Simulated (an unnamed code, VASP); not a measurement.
K2PtO2: VASP beside the unnamed code

```xyz
5
Lattice="3.6182 0.0000 0.0000 -1.8091 3.1335 0.0000 0.0000 0.0000 9.3600" Properties=species:S:1:pos:R:3 pbc="T T T"
K     0.0000    2.0890    6.8986
K     1.8091    1.0445    2.4615
Pt    0.0000    0.0000    0.0000
O     0.0000    2.0890    0.7936
O     1.8091    1.0445    8.5664
```

Alike in both runs: task relaxation of cell and atoms; functional PBE; k mesh 12 × 12 × 4; occupations gaussian, width 0.1 eV; no spin polarisation.

|  | VASP | unnamed code |
| --- | --- | --- |
| version | VASP 6.6.1 | unnamed code |
| potentials or method | VASP PAW PBE potentials, release 64 (K_sv, Pt, O) | scalar-relativistic, plane waves, PAW |
| plane-wave cutoff (eV) | 600 | 420 |
| valence electrons in the cell | 40 | 48 |

The unnamed code gave:

```
gap on the k mesh at the Fermi level, each at its own relaxed structure (eV)  : none
relaxed volume (Å³/atom)                                                      : 21.39
relaxed length of the cell vector where the two differ most in proportion (Å) : 9.432
```

Q: What did VASP give for the same quantities?

A: gap on the k mesh at the Fermi level, each at its own relaxed structure (eV): none; relaxed volume (Å³/atom): 21.28; relaxed length of the cell vector where the two differ most in proportion (Å): 9.396.

A gap of «none» marks a metal or a gap that the smearing closes. VASP's potentials hold 40 valence electrons a cell and the unnamed code's 48, so a difference there can come from the potentials and not from the codes.

Spin-orbit coupling is off throughout.

Time and hardware:

- unnamed code: 79 s of wall time on 1 thread of an Arm Neoverse V1, started by `dft run input.yaml --threads 1 --pin off --max-ram 2560MiB --backend cpu --events-out ev --progress --plain --runs-dir out`.

Each run was timed once on a host shared with other jobs, which can slow it. The unnamed code's time covers its whole relaxation, of 7 steps. The unnamed code was a development build.
